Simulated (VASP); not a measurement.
A run of VASP 6.6.1 is set up as follows.

INCAR

```
PREC = Accurate
ENCUT = 520
EDIFF = 1E-7
ISMEAR = -1
SIGMA = 0.05
LREAL = False
LASPH = True
NELM = 80
ALGO = Normal
ISIF = 2
LWAVE = False
LCHARG = False
GGA = PE
NBANDS = 12
```

Contents of KPOINTS:

```
Automatic mesh
0
Gamma
  12 12 12
```

POSCAR

```
Hg
1.0
    3.0936050160      0.0000000000      0.0000000000
    0.0000000000      3.0936050160      0.0000000000
    0.0000000000      0.0000000000      3.0936050160
Hg
1
Direct
    0.0000000000      0.0000000000      0.0000000000
```

Potentials or basis: VASP PAW PBE potentials, release 64 (Hg).

Command:

```sh
$ cat potpaw_PBE.64/Hg/POTCAR > POTCAR
$ mpirun -np 1 vasp_std > vasp.out
```

(1) Estimate the band gap on the k mesh.

(2) What does it give for the pressure?

Answers

(1) zero (bands 6 and 7 overlap by 5.07 eV).

(2) 0.1 GPa.

Caveat: spin-orbit coupling is left out, which moves the levels of the heavy elements.

Time and hardware: the PBE single point behind this took 5.6 s on one MPI rank of Intel Xeon 6975P-C (Granite Rapids). The host was shared with other jobs.
